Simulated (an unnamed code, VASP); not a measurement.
**Two plane-wave programs on Bi2TeO3**

```
Bi Te O
1.0
     3.80545    0.00000    0.00000
     0.00000    3.80545    0.00000
     0.00000    0.00000    8.38348
Bi Te O
2 1 3
Direct
  0.00000 0.50000 0.73761
  0.50000 0.00000 0.26239
  0.00000 0.00000 0.00000
  0.50000 0.50000 0.00000
  0.00000 0.50000 0.37863
  0.50000 0.00000 0.62137
```

Change from the starting cell: species swapped into the Zr2CuSb3 type (P-4m2, No. 115).

Alike in both runs: task single point; functional PBE; k mesh 4 × 4 × 2; occupations gaussian, width 0.1 eV; no spin polarisation.

|  | VASP | unnamed code |
| --- | --- | --- |
| version | VASP 6.6.1 | unnamed code |
| potentials or method | VASP PAW PBE potentials, release 64 (Bi_d, Te, O) | scalar-relativistic, plane waves, PAW |
| plane-wave cutoff (eV) | 520 | 420 |
| valence electrons in the cell | 54 | 64 |

The unnamed code gave:

* gap on the k mesh at the Fermi level (eV): none
* pressure (GPa): -7.0
* traceless stress, the component that is largest in VASP (GPa): 5.58
* rms of the force components (eV/Å): 1.428

Task: Which values does VASP return?

Result: gap on the k mesh at the Fermi level (eV): none; pressure (GPa): -7.1; traceless stress, the component that is largest in VASP (GPa): 5.58; rms of the force components (eV/Å): 1.427.

Atom by atom the forces differ by 0.001 eV/Å (rms over components). A gap of «none» marks a metal or a gap that the smearing closes. VASP's potentials hold 54 valence electrons a cell and the unnamed code's 64, so a difference there can come from the potentials and not from the codes.

The k mesh is coarse, so the values compare programs but aren't converged. Neither program's run includes spin-orbit coupling.

Cost of the runs:

|  | VASP | unnamed code |
| --- | --- | --- |
| wall time | not given | 4.4 s |
| run on | 1 core | 1 thread |
| processor | Intel Xeon Platinum 8259CL (Skylake/Cascade Lake) | Arm Neoverse V2 |
| launch command | `mpirun -np 1 vasp_std > vasp.out` | `dft run input.yaml --threads 1 --pin off --max-ram 2560MiB --backend cpu --events-out ev --progress --plain --runs-dir out` |

Each time is that of a single run on a shared host, so it is rough. A run may also have computed things that aren't shown. The unnamed code was a development build.
